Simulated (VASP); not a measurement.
A run of VASP 6.6.1 is set up as follows.

POSCAR

```
MgO
1.0
    0.0000000000      2.2407013595      2.3378139462
    2.2407013595      0.0000000000      2.3378139462
    2.2407013595      2.2407013595      0.0000000000
Mg O
1 1
Direct
    0.0000000000      0.0000000000      0.0000000000
    0.2500000000      0.2500000000      0.2500000000
```

The input INCAR.step1:

```
SYSTEM = MgO
PREC = Accurate
ENCUT = 520
ISMEAR = 0
SIGMA = 0.01
LREAL = .FALSE.
LASPH = .TRUE.
NELM = 60
NBANDS = 11
GGA = PE
ALGO = Normal
EDIFF = 1E-4
LWAVE = .TRUE.
LCHARG = .FALSE.
```

Contents of INCAR.step2:

```
SYSTEM = MgO
PREC = Accurate
ENCUT = 520
EDIFF = 1E-7
ISMEAR = 0
SIGMA = 0.01
LREAL = .FALSE.
LASPH = .TRUE.
NELM = 60
ALGO = Normal
ISIF = 2
LWAVE = .FALSE.
LCHARG = .FALSE.
METAGGA = R2SCAN
LMIXTAU = .TRUE.
NBANDS = 11
ISTART = 1
```

The input KPOINTS:

```
regular mesh
0
G
  10 10 10
  0 0 0
```

Potentials or basis: VASP PAW PBE potentials, release 64 (Mg, O).

Launch:

```bash
$ cat potpaw_PBE.64/Mg/POTCAR potpaw_PBE.64/O/POTCAR > POTCAR
$ cp INCAR.step1 INCAR
$ mpirun -np 1 vasp_std > vasp.out
$ cp INCAR.step2 INCAR
$ mpirun -np 1 vasp_std > vasp.out
```

Question: What does it give for the band gap on the k mesh?

Answer: 4.34 eV (least direct gap 4.36 eV).

Question: Predict the pressure.

Answer: 1.0 GPa.

Stress tensor (GPa, compression positive):
```
 1.71  0.00  0.00
 0.00  1.71  0.00
 0.00  0.00 -0.57
```

Caveat: the cell differs from its parent crystal (epitaxial xy strain -1.8%); the structure was generated, so it needn't be the stable form of MgO; the PAW data sets were made with another functional, which shifts forces and pressure a little. A k mesh can miss the band edges.

Run time: the r2SCAN single point behind this (2 atoms in its input) took 73 s (wall time) on one MPI rank of Intel Xeon Platinum 8259CL (Skylake/Cascade Lake). The host was shared, so the time is rough.
